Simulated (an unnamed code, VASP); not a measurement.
# Two plane-wave programs on C

INCAR

```
  PREC = Accurate
  ENCUT = 520
  EDIFF = 1E-6
  ISMEAR = 0
  SIGMA = 0.05
  LREAL = False
  LASPH = True
  NELM = 60
  ALGO = Normal
  ISIF = 2
  LWAVE = False
  LCHARG = False
  GGA = CA
  NBANDS = 11
```

File KPOINTS:

```
Automatic mesh
0
Gamma
  12 12 12
```

The input POSCAR:

```
C
1.0
    0.0000000000      1.9136533530      1.7348691297
    1.6487878370      0.0000000000      1.7348691297
    1.6487878370      1.9136533530      0.0000000000
C
2
Direct
    0.5000000000      0.5000000000      0.5000000000
    0.7500000000      0.7500000000      0.7500000000
```

Input for the unnamed code:

```yaml
crystal:
  lattice:
    - [0.0, 1.913653353, 1.7348691297]
    - [1.648787837, 0.0, 1.7348691297]
    - [1.648787837, 1.913653353, 0.0]
  atoms:
    - { symbol: C, position: [0.5, 0.5, 0.5] }
    - { symbol: C, position: [0.75, 0.75, 0.75] }
basis:
  ecutwfc: 520.0
kpoints:
  mp_grid: { grid: [12, 12, 12] }
hamiltonian:
  xc: lda
  pseudopotentials: { kind: paw, paw: { folder: soft_1 } }
scf:
  occupations: { method: gaussian, width: 0.05 }
output:
  forces: true
  stress: true
  eigenvalues: true
```

Change from the starting cell: strain +e along x and -e along y -0.0750, strain +e along z and -e/2 along x and y -0.0175.

Alike in both runs: task single point; functional LDA; k mesh 12 × 12 × 12; occupations gaussian, width 0.05 eV; no spin polarisation.

```csv
,VASP,unnamed code
version,VASP 6.6.1,unnamed code
potentials or method,"VASP PAW LDA potentials, release 64 (C), cutoff 520 eV","scalar-relativistic, plane waves, PAW"
valence electrons in the cell,8,8
```

The unnamed code gave:

| Item | Value |
| --- | --- |
| gap on the k mesh at the Fermi level (eV) | 1.72 |
| least direct gap on the mesh (eV) | 3.98 |
| pressure (GPa) | 3.1 |
| traceless stress, the component that is largest in VASP (GPa) | -87.46 |

Question: Which values does VASP return?

Answer: gap on the k mesh at the Fermi level (eV): 1.70; least direct gap on the mesh (eV): 3.98; pressure (GPa): 4.8; traceless stress, the component that is largest in VASP (GPa): -87.33.

LDA's correlation is that of Perdew and Zunger in VASP and of Perdew and Wang (1992) in the unnamed code.

How long it took:

|  | unnamed code | VASP |
| --- | --- | --- |
| wall time | 2 s | not given |
| run on | 1 thread | 1 core |
| processor | Arm Neoverse V2 | Intel Xeon 8259CL |
| launch command | `dft run input.yaml --threads 1 --pin off --max-ram 2048MiB --backend cpu --events-out ev --progress --plain --runs-dir out` | `mpirun -np 1 vasp_std > vasp.out` |

Each time is that of a single run on a shared host, so it is rough. A run may also have computed things that aren't shown. The unnamed code was a development build.
